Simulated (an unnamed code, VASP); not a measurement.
## ZrMo3: VASP beside the unnamed code

```
Zr Mo
1.0
     4.12458    0.00000    0.00000
     0.00000    4.12458    0.00000
     0.00000    0.00000    4.12458
Zr Mo
1 3
Direct
  0.00000 0.00000 0.00000
  0.00000 0.50000 0.50000
  0.50000 0.00000 0.50000
  0.50000 0.50000 0.00000
```

Alike in both runs: task relaxation of cell and atoms; functional PBE; k mesh 12 × 12 × 12; occupations gaussian, width 0.1 eV; no spin polarisation.

|  | VASP | unnamed code |
| --- | --- | --- |
| version | VASP 6.6.1 | unnamed code |
| potentials or method | VASP PAW PBE potentials, release 64 (Zr_sv, Mo_sv) | scalar-relativistic, plane waves, PAW |
| plane-wave cutoff (eV) | 600 | 420 |
| valence electrons in the cell | 54 | 54 |

```tsv
	VASP	unnamed code	unnamed code less VASP
gap on the k mesh at the Fermi level, each at its own relaxed structure (eV)	none	none	-
relaxed volume (Å³/atom)	17.57	17.55	-0.017
relaxed length of the cell vector where the two differ most in proportion (Å)	4.127	4.125	-0.0013
```

A gap of «none» marks a metal or a gap that the smearing closes.

Run times:

- unnamed code: 41 s of wall time on 1 thread of an Arm Neoverse V1, started by `dft run input.yaml --threads 1 --pin off --max-ram 2560MiB --backend cpu --events-out ev --progress --plain --runs-dir out`.

Each time is that of a single run on a host shared with other jobs, which can slow it. The unnamed code's time covers its whole relaxation, of 4 steps. The unnamed code was a development build. These times show the scale of the cost.
